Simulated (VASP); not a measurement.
Input of a VASP 6.6.1 run:

The input POSCAR:

```
Nb3P2
1.0
    3.3067248234      0.0000000000      0.0000000000
    0.0000000000      4.6093739963      0.0000000000
    0.0000000000      0.0000000000     23.6737848067
Nb P
6 4
Direct
    0.0000000000      0.0000000000      0.2956857155
    0.5000000000      0.5000000000      0.2956857155
    0.5000000000      0.9987605568      0.3909026282
    0.0000000000      0.5012394432      0.3909026282
    0.0000000000      1.0112507847      0.4904220977
    0.5000000000      0.4887492153      0.4904220977
    0.5000000000      0.5912296339      0.5969954907
    0.0000000000      0.9087703661      0.5969954907
    0.0000000000      0.0936272354      0.6874415801
    0.5000000000      0.4063727646      0.6874415801
```

Contents of INCAR.step1:

```
SYSTEM = Nb3P2
PREC = Accurate ; ENCUT = 440
ISMEAR = 1 ; SIGMA = 0.1
LREAL = .False. ; LASPH = .True.
NELM = 120 ; LDIPOL = .True.
IDIPOL = 3 ; DIPOL = 0.5 0.5 0.492
NBANDS = 60 ; GGA = PE
ALGO = Normal ; EDIFF = 1E-5
LWAVE = .True. ; LCHARG = .False.
GGA_COMPAT = .False. ; NELMDL = -8
```

The input INCAR.step2:

```
SYSTEM = Nb3P2
PREC = Accurate ; ENCUT = 440
EDIFF = 1E-6 ; ISMEAR = 1
SIGMA = 0.1 ; LREAL = .False.
LASPH = .True. ; NELM = 120
ALGO = Normal ; ISIF = 2
LWAVE = .False. ; LCHARG = .False.
LDIPOL = .True. ; IDIPOL = 3
DIPOL = 0.5 0.5 0.492 ; METAGGA = R2SCAN
LMIXTAU = .True. ; NBANDS = 60
ISTART = 1 ; GGA_COMPAT = .False.
```

File KPOINTS:

```
Automatic mesh
0
Gamma
  7 5 1
  0 0 0
```

Potentials or basis: VASP PAW PBE potentials, release 64 (Nb_sv, P).

Run with:

```bash
$ cat potpaw_PBE.64/Nb_sv/POTCAR potpaw_PBE.64/P/POTCAR > POTCAR
$ cp INCAR.step1 INCAR
$ mpirun -np 1 vasp_std > vasp.out
$ cp INCAR.step2 INCAR
$ mpirun -np 1 vasp_std > vasp.out
```

Q: Estimate the largest force.

A: 0.102 eV/Å.

Q: Estimate the band gap on the k mesh.

A: Zero (bands 49 and 50 overlap by 0.58 eV).

Forces in eV/Å, atoms in the order of the input:
```
Nb   0.000  0.058  0.026
Nb   0.000 -0.058  0.026
Nb   0.000  0.026 -0.002
Nb   0.000 -0.026 -0.002
Nb   0.000  0.000 -0.017
Nb   0.000  0.000 -0.017
P    0.000  0.073  0.033
P    0.000 -0.073  0.033
P    0.000  0.094 -0.040
P    0.000 -0.094 -0.040
```

Caveat: the PAW data sets were made with another functional, which shifts forces and pressure a little.

Time and hardware: the r2SCAN single point behind this (10 atoms in its input) took 52 min (wall time) on one MPI rank of virtual AMD Turin. The host was shared with other jobs.
